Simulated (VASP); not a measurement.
Here is a VASP 6.6.1 calculation.

Contents of INCAR:

```
PREC = Accurate
ENCUT = 520
EDIFF = 1E-6
ISMEAR = 0
SIGMA = 0.1
LREAL = False
LASPH = True
NELM = 100
ALGO = Normal
ISIF = 2
LWAVE = False
LCHARG = False
GGA = PE
NBANDS = 24
```

The input KPOINTS:

```
regular mesh
0
Gamma
  6 6 4
```

The input POSCAR:

```
SbP5
1.0
    4.9827455702      0.0000000000      0.0000000000
   -2.4913727851      4.3151842444      0.0000000000
    0.0000000000      0.0000000000      5.3965988584
Sb P
1 5
Direct
    0.0000000000      0.0000000000      0.0000000000
    0.7417635851      0.0000000000      0.5000000000
    0.2582364149      0.2582364149      0.5000000000
    0.0000000000      0.7417635851      0.5000000000
    0.6666666667      0.3333333333      0.0000000000
    0.3333333333      0.6666666667      0.0000000000
```

Potentials or basis: VASP PAW PBE potentials, release 64 (Sb, P).

Command:

```sh
$ cat potpaw_PBE.64/Sb/POTCAR potpaw_PBE.64/P/POTCAR > POTCAR
$ mpirun -np 1 vasp_std > vasp.out
```

(1) Predict the largest force.

(2) What does it give for the pressure?

(3) Estimate the band gap on the k mesh.

Results:

(1) 0.079 eV/Å.

(2) -0.2 GPa.

(3) zero (bands 15 and 16 overlap by 1.84 eV).

Caveat: spin-orbit coupling is left out, which moves the levels of the heavy elements.

The PBE single point behind this (6 atoms in its input) took 58 s of wall time on one MPI rank of Intel Xeon Platinum 8375C (Ice Lake). The host was shared with other jobs.
